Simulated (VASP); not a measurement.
# Be5Te2 (P-4m2) in VASP: single point with PBE

Aim: the single point of Be5Te2 with PBE.

Everything below comes from runs of VASP 6.6.1. Logs are shortened: lines on timing, memory, paths and dates and some standing lists are left out, and cuts for length are marked.

### 1 The cell of the first run

Symmetry: P-4m2, No. 115, tetragonal system. Conventional cell: a = 3.724 Å, b = 3.724 Å, c = 8.706 Å, α = 90.00°, β = 90.00°, γ = 90.00°. Within 2.7 Å of Be (site symmetry 2mm) lie 5 Be at 2.07 to 2.63 Å and 2 Te at 2.52 Å. Within 2.7 Å of Be (site symmetry 2mm) lie 5 Be at 1.98 to 2.63 Å and 2 Te at 2.55 Å. Be (site symmetry -4m2) has 4 Te at 2.47 Å and 2 Be at 3.36 Å within 3.4 Å. Within 3.3 Å of Te (site symmetry 2mm) lie 6 Be at 2.47 to 2.55 Å.

### 2 Single point, PBE

INCAR reads:

```
ALGO = Normal
EDIFF = 1E-6
ENCUT = 600
GGA = PE
GGA_COMPAT = F
ISIF = 2
ISMEAR = 0
LASPH = T
LCHARG = F
LREAL = F
LWAVE = F
NBANDS = 20
NELM = 120
PREC = Accurate
SIGMA = 0.2
```

KPOINTS reads:

```
k-points
0
Gamma
  4 4 2
```

POSCAR reads:

```
Be5Te2
1.0
    3.7242094208      0.0000000000      0.0000000000
    0.0000000000      3.7242094208      0.0000000000
    0.0000000000      0.0000000000      8.7062681789
Be Te
5 2
Direct
    0.5000000000      0.5000000000      0.6190835683
    0.5000000000      0.5000000000      0.3809164317
    0.0000000000      0.0000000000      0.6139254645
    0.0000000000      0.0000000000      0.3860745355
    0.0000000000      0.0000000000      0.0000000000
    0.0000000000      0.5000000000      0.1862973773
    0.5000000000      0.0000000000      0.8137026227
```

Potentials or basis: VASP PAW PBE potentials, release 64 (Be, Te).

Launch:

```sh
cat potpaw_PBE.64/Be/POTCAR potpaw_PBE.64/Te/POTCAR > POTCAR
mpirun -np 1 vasp_std > vasp.out
```

OUTCAR:

```text
EDIFF = 1E-6
   ENCUT = 600
   GGA = PE
   ISIF = 2
   ISMEAR = 0
   LASPH = T
   LREAL = F
   NELM = 120
   PREC = Accurate

 ion  position               nearest neighbor table
   1  0.500  0.500  0.619-   2 2.07   7 2.52   7 2.52
   2  0.500  0.500  0.381-   1 2.07   6 2.52   6 2.52
   3  0.000  0.000  0.614-   4 1.98   7 2.55   7 2.55
   4  0.000  0.000  0.386-   3 1.98   6 2.55   6 2.55
   5  0.000  0.000  0.000-   6 2.47   7 2.47   6 2.47   7 2.47
   6  0.000  0.500  0.186-   5 2.47   5 2.47   2 2.52   2 2.52   4 2.55   4 2.55
   7  0.500  0.000  0.814-   5 2.47   5 2.47   1 2.52   1 2.52   3 2.55   3 2.55

  LATTYP: Found a simple tetragonal cell.
 ALAT       =     3.7242094208
 C/A-ratio  =     2.3377493570

  Lattice vectors:

 A1 = (   3.7242094208,   0.0000000000,   0.0000000000)
 A2 = (   0.0000000000,   3.7242094208,   0.0000000000)
 A3 = (   0.0000000000,   0.0000000000,   8.7062681789)

Analysis of symmetry for initial positions (statically):
=====================================================================
 Subroutine PRICEL returns:
 Original cell was already a primitive cell.

 Routine SETGRP: Setting up the symmetry group for a
 simple tetragonal supercell.

 Subroutine GETGRP returns: Found  8 space group operations
 (whereof  8 operations were pure point group operations)
 out of a pool of 16 trial point group operations.

The static configuration has the point symmetry D_2d.

Analysis of symmetry for dynamics (positions and initial velocities):
=====================================================================
 Subroutine PRICEL returns:
 Original cell was already a primitive cell.

 Routine SETGRP: Setting up the symmetry group for a
 simple tetragonal supercell.

 Subroutine GETGRP returns: Found  8 space group operations
 (whereof  8 operations were pure point group operations)
 out of a pool of 16 trial point group operations.

The dynamic configuration has the point symmetry D_2d.

 Subroutine INISYM returns: Found  8 space group operations
 (whereof  8 operations are pure point group operations),
 and found     1 'primitive' translations

----------------------------------------------------------------------------------------

                                     Primitive cell

  volume of cell :     120.7536

  direct lattice vectors                    reciprocal lattice vectors
     3.724209421  0.000000000  0.000000000     0.268513364  0.000000000  0.000000000
[... 89 lines left out ...]
   ISIF   =      2    stress and relaxation
   ISYM   =      2    0-nonsym 1-usesym 2-fastsym
   POTIM  = 0.5000    time-step for ionic-motion
   TEBEG  =    0.0;   TEEND  =   0.0 temperature during run
   PSTRESS=    0.0 pullay stress
   NELECT =      22.0000    total number of electrons
   NUPDOWN=      -1.0000    fix difference up-down
   EMIN   =  10.00;   EMAX   =-10.00  energy-range for DOS
   EFERMI =   0.00;   METHOD = LEGACY
   ISMEAR =     0;   SIGMA  =   0.20  broadening in eV -4-tet -1-fermi 0-gaus
   EFERMI_NEDOS =   21; number of points for ismear=-14 and -15
   IALGO  =     38    algorithm
   IMIX   =      4    mixing-type and parameters
     AMIX     =   0.40;   BMIX     =  1.00
     AMIX_MAG =   1.60;   BMIX_MAG =  1.00
  volume/ion in A,a.u.               =      17.25       116.41
  Fermi-wavevector in a.u.,A,eV,Ry     =   0.928073  1.753804 11.718973  0.861320
  Thomas-Fermi vector in A             =   2.054211
   LORBIT       =      0    0 simple, 1 ext, 2 COOP (PROOUT), +10 PAW based schemes
   GGA     = PE    functional components
   LHFCALC =     F    Hartree Fock is set to
   AEXX    =    0.0000 exact exchange contribution
   IVDW    =     0    specifies the selected vdW correction
   LEPSILON=     F    determine dielectric tensor
   LRPA    =     F    only Hartree local field effects (RPA)
 non-spin polarized calculation
 Gauss-broadening in eV      SIGMA  =   0.20
  energy-cutoff  :      600.00
  volume of cell :      120.75
 maximum number of plane-waves:      4074
 NGX is ok and might be reduce to    30

 number of electron      21.9999998 magnetization

 Free energy of the ion-electron system (eV)
  ---------------------------------------------------
  ext. energy  EPLUGINS =         0.00000000
  ---------------------------------------------------
  free energy    TOTEN  =       -21.03987704 eV

  energy without entropy =      -21.02063618  energy(sigma->0) =      -21.03025661

 E-fermi :   6.1261     XC(G=0):  -9.3411

 val. band max:        6.0108993816   @ k =   0.5000   0.2500   0.0000
 cond. band min:       6.3463491483   @ k =   0.5000   0.0000   0.0000
 fundamental gap:      0.3354497667
 Fermi energy:         6.1261301139

 k-point     1 :       0.0000    0.0000    0.0000
  band No.  band energies     occupation
      1      -7.8765      2.00000
      2      -7.3049      2.00000
      3      -1.9079      2.00000
      4       0.9176      2.00000
      5       1.6512      2.00000
      6       2.7395      2.00000
[... 265 lines left out ...]
     19      11.8056      0.00000
     20      11.8056      0.00000

------------------------ aborting loop because EDIFF is reached ----------------------------------------

  FORCE on cell =-STRESS in cart. coord.  units (eV):
  Direction    XX          YY          ZZ          XY          YZ          ZX
  --------------------------------------------------------------------------------------
  -------------------------------------------------------------------------------------
  Total       -0.1185639     -0.1185639     -0.1547913      0.0000000      0.0000000      0.0000000
  in kB       -1.5731241     -1.5731241     -2.0537938      0.0000000      0.0000000      0.0000000
  external PRESSURE =      -1.7333473 kB  Pullay stress =       0.0000000 kB

 VOLUME and BASIS-vectors are now :
 -----------------------------------------------------------------------------
  energy-cutoff  :      600.00
  volume of cell :      120.75
      direct lattice vectors                 reciprocal lattice vectors
     3.724209421  0.000000000  0.000000000     0.268513364  0.000000000  0.000000000
     0.000000000  3.724209421  0.000000000     0.000000000  0.268513364  0.000000000
     0.000000000  0.000000000  8.706268179     0.000000000  0.000000000  0.114859775

 POSITION                                       TOTAL-FORCE (eV/Angst)
 -----------------------------------------------------------------------------------
      1.86210      1.86210      5.38991         0.000000      0.000000     -0.030531
      1.86210      1.86210      3.31636         0.000000     -0.000000      0.030531
      0.00000      0.00000      5.34500         0.000000      0.000000     -0.043420
      0.00000      0.00000      3.36127         0.000000      0.000000      0.043420
      0.00000      0.00000      0.00000        -0.000000      0.000000      0.000000
      0.00000      1.86210      1.62195        -0.000000     -0.000000      0.011487
      1.86210      0.00000      7.08431         0.000000      0.000000     -0.011487
 -----------------------------------------------------------------------------------
    total drift:                                0.000000     -0.000000      0.000000

  FREE ENERGIE OF THE ION-ELECTRON SYSTEM (eV)
  ---------------------------------------------------
  free  energy   TOTEN  =       -21.0398770396 eV

  energy  without entropy=      -21.0206361805  energy(sigma->0) =      -21.03025661
```

OSZICAR:

```text
N       E                     dE             d eps       ncg     rms          rms(c)
DAV:   1     0.626620376734E+02    0.62662E+02   -0.92796E+03   480   0.102E+03
DAV:   2    -0.164331306182E+02   -0.79095E+02   -0.75336E+02   612   0.147E+02
DAV:   3    -0.223283569133E+02   -0.58952E+01   -0.58338E+01   632   0.427E+01
DAV:   4    -0.224380302595E+02   -0.10967E+00   -0.10957E+00   604   0.594E+00
DAV:   5    -0.224409325164E+02   -0.29023E-02   -0.29021E-02   656   0.104E+00    0.850E+00
DAV:   6    -0.211013373215E+02    0.13396E+01   -0.34644E+00   568   0.887E+00    0.455E+00
DAV:   7    -0.210499729023E+02    0.51364E-01   -0.70226E-01   584   0.332E+00    0.272E+00
DAV:   8    -0.210399530212E+02    0.10020E-01   -0.57440E-02   596   0.117E+00    0.920E-01
DAV:   9    -0.210396055203E+02    0.34750E-03   -0.55952E-03   624   0.369E-01    0.220E-01
DAV:  10    -0.210398496330E+02   -0.24411E-03   -0.16697E-03   564   0.180E-01    0.655E-02
DAV:  11    -0.210398625510E+02   -0.12918E-04   -0.18544E-04   568   0.662E-02    0.264E-02
DAV:  12    -0.210398728728E+02   -0.10322E-04   -0.28054E-05   624   0.230E-02    0.136E-02
DAV:  13    -0.210398763703E+02   -0.34975E-05   -0.11622E-05   560   0.159E-02    0.388E-03
DAV:  14    -0.210398770396E+02   -0.66929E-06   -0.16608E-06   476   0.627E-03
   1 F= -.21039877E+02 E0= -.21030257E+02  d E =-.192409E-01
```

It took 37 s on 1 thread of Intel Xeon (Emerald Rapids), shared host; peak memory 0.25 GiB.

What came out:

| Item | Value |
| --- | --- |
| Free energy | -21.0399 eV |
| Pressure | -0.2 GPa |
| Largest force | 0.043 eV/Å |
| Band gap on the k mesh | zero (bands 11 and 12 overlap by 2.90 eV) |

Forces in eV/Å, atoms in the order of the input:
```
Be   0.000  0.000 -0.031
Be   0.000  0.000  0.031
Be   0.000  0.000 -0.043
Be   0.000  0.000  0.043
Be   0.000  0.000  0.000
Te   0.000  0.000  0.011
Te   0.000  0.000 -0.011
```

Levels at points of the mesh, in eV from the Fermi level:
| k point | band 8 | band 9 | band 10 | band 11 | band 12 | band 13 | band 14 | band 15 |
| --- | --- | --- | --- | --- | --- | --- | --- | --- |
| (0.00, 0.00, 0.00) | -2.30 | -2.30 | 0.40 | 0.40 | 0.87 | 1.11 | 1.97 | 2.00 |
| (0.50, 0.00, 0.00) | -2.45 | -2.39 | -1.67 | -0.77 | 0.22 | 2.15 | 2.19 | 2.89 |
| (0.50, 0.50, 0.00) | -5.19 | -2.59 | -2.47 | -2.47 | -1.93 | 0.33 | 1.15 | 1.92 |
| (0.00, 0.00, 0.50) | -2.63 | -2.63 | 0.40 | 0.96 | 1.46 | 1.46 | 1.47 | 1.97 |
| (0.50, 0.00, 0.50) | -3.38 | -2.45 | -1.67 | 0.58 | 1.85 | 1.89 | 2.03 | 2.77 |
| (0.50, 0.50, 0.50) | -5.25 | -2.20 | -2.06 | -2.06 | -1.69 | -0.81 | 0.37 | 0.37 |

Caveat: the k points lie up to 0.42 Å⁻¹ apart, too coarse for converged energies and pressures of a metal; spin-orbit coupling is left out, which moves the levels of the heavy elements.

The gap in the log of VASP goes by the Fermi energy; the results here count the filled bands.